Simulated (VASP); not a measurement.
Crystal: Ni3O.

```
Ni O
1.0
     3.29873    0.00000    0.00000
     0.00000    3.29873    0.00000
     0.00000    0.00000    3.29873
Ni O
3 1
Direct
  0.00000 0.50000 0.50000
  0.50000 0.00000 0.50000
  0.50000 0.50000 0.00000
  0.00000 0.00000 0.00000
```

- Program: VASP 6.6.1
- Task: relaxation of cell and atoms
- Functional: PBE
- Potentials or basis: VASP PAW PBE potentials, release 64 (Ni, O)
- Cutoff: 600 eV
- k mesh: 6 × 6 × 6
- Occupations: gaussian, width 0.1 eV
- Spin: collinear spin, ferromagnetic start
- Starting moments: [0.93, 0.93, 0.93, 0.28] μB

At the start: pressure 38.7 GPa; volume 8.97 Å³/atom.

Q: How do energy, volume and symmetry change on relaxing?

A: Over 3 steps the energy falls by 163.7 meV/atom and the volume is 10.57 Å³/atom (+17.8 %); space group Pm-3m (No. 221, to 0.1 Å) before and after; moment 2.94 μB per cell.

Step by step:
```csv
step,energy change (eV),largest force (eV/Å),pressure (GPa),volume (Å³)
1,0.0000,0.0000,38.72,35.90
2,-0.2953,0.0000,-16.30,48.38
3,-0.6549,0.0000,-0.30,42.27
```

Final structure:
```xyz
4
Lattice="3.4835 0.0000 0.0000 0.0000 3.4835 0.0000 0.0000 0.0000 3.4835" Properties=species:S:1:pos:R:3 pbc="T T T"
Ni    0.0000    1.7417    1.7417
Ni    1.7417    0.0000    1.7417
Ni    1.7417    1.7417    0.0000
O     0.0000    0.0000    0.0000
```

Caveat: the volume moved by over 15 % at a fixed basis, so the end points are rough.

Run time: the PBE cell relaxation behind this (4 atoms in its input) took 2.1 min of wall time on one MPI rank of Intel Xeon 8481C. Command: `mpirun -np 1 vasp_std > vasp.out`. The host was shared with other jobs, which can slow a run.
